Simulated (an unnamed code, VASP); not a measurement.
# One calculation of Si3N4, two programs

Contents of INCAR:

```
SYSTEM = Si3N4
PREC = Accurate
ENCUT = 520
EDIFF = 1E-6
ISMEAR = -1
SIGMA = 0.05
LREAL = .False.
LASPH = .True.
NELM = 60
ALGO = Normal
ISIF = 2
LWAVE = .False.
LCHARG = .False.
GGA = PE
NBANDS = 25
```

File KPOINTS:

```
regular mesh
0
Gamma
  7 7 7
  0 0 0
```

POSCAR

```
Si3N4
1.0
    4.1307800000      0.0000000000      0.0000000000
    0.0000000000      4.1307800000      0.0000000000
    0.0000000000      0.0000000000      4.1307800000
Si N
3 4
Direct
   -0.0095030000     -0.0095230000      0.4986150000
    0.5028960000      0.0007570000      0.0078390000
    0.0129740000      0.4992300000     -0.0091000000
    0.2408940000      0.2460270000      0.7665470000
    0.7642810000      0.7659670000      0.7600870000
    0.2280140000      0.7634170000      0.2313810000
    0.7546640000      0.2391350000      0.2298170000
```

input.yaml

```yaml
crystal:
  lattice:
    - [4.13078, 0.0, 0.0]
    - [0.0, 4.13078, 0.0]
    - [0.0, 0.0, 4.13078]
  atoms:
    - { symbol: Si, position: [-0.009503, -0.009523, 0.498615] }
    - { symbol: Si, position: [0.502896, 0.000757, 0.007839] }
    - { symbol: Si, position: [0.012974, 0.49923, -0.0091] }
    - { symbol: "N", position: [0.240894, 0.246027, 0.766547] }
    - { symbol: "N", position: [0.764281, 0.765967, 0.760087] }
    - { symbol: "N", position: [0.228014, 0.763417, 0.231381] }
    - { symbol: "N", position: [0.754664, 0.239135, 0.229817] }
kpoints:
  mp_grid: { grid: [7, 7, 7] }
scf:
  occupations: { method: fermi_dirac, width: 0.05 }
hamiltonian:
  xc: pbe
  pseudopotentials: { kind: all_electron, lapw: { basis_error: 0.001 } }
output:
  forces: true
  stress: true
  eigenvalues: true
  populations: true
```

Change from the starting cell: atoms moved at random, drawn with an rms of 0.05 Å.

Alike in both runs: task single point; functional PBE; k mesh 7 × 7 × 7; occupations fermi-dirac, width 0.05 eV; no spin polarisation.

```csv
,VASP,unnamed code
version,VASP 6.6.1,unnamed code
potentials or method,"VASP PAW PBE potentials, release 64 (Si, N), cutoff 520 eV","all-electron LAPW, scalar-relativistic"
```

```csv
,VASP,unnamed code,unnamed code less VASP
gap on the k mesh at the Fermi level (eV),2.61,2.62,+0.005
least direct gap on the mesh (eV),2.85,2.86,+0.006
pressure (GPa),2.7,3.0,+0.24
"traceless stress, the component that is largest in VASP (GPa)",2.91,2.88,-0.023
rms of the force components (eV/Å),0.931,0.927,-0.0033
```

Atom by atom the forces differ by 0.011 eV/Å (rms over components). The unnamed code ran all-electron here, and VASP with PAW potentials.

How long it took:

- unnamed code: 130 s of wall time on 4 threads of an AMD EPYC 7R13 (Zen 3), started by `dft run input.yaml --threads 4 --pin off --max-ram 12288MiB --backend cpu --events-out ev --progress --plain --runs-dir out`.

Each run was timed once on a shared host, so it is rough. A run may also have computed things that aren't shown. The unnamed code was a development build.
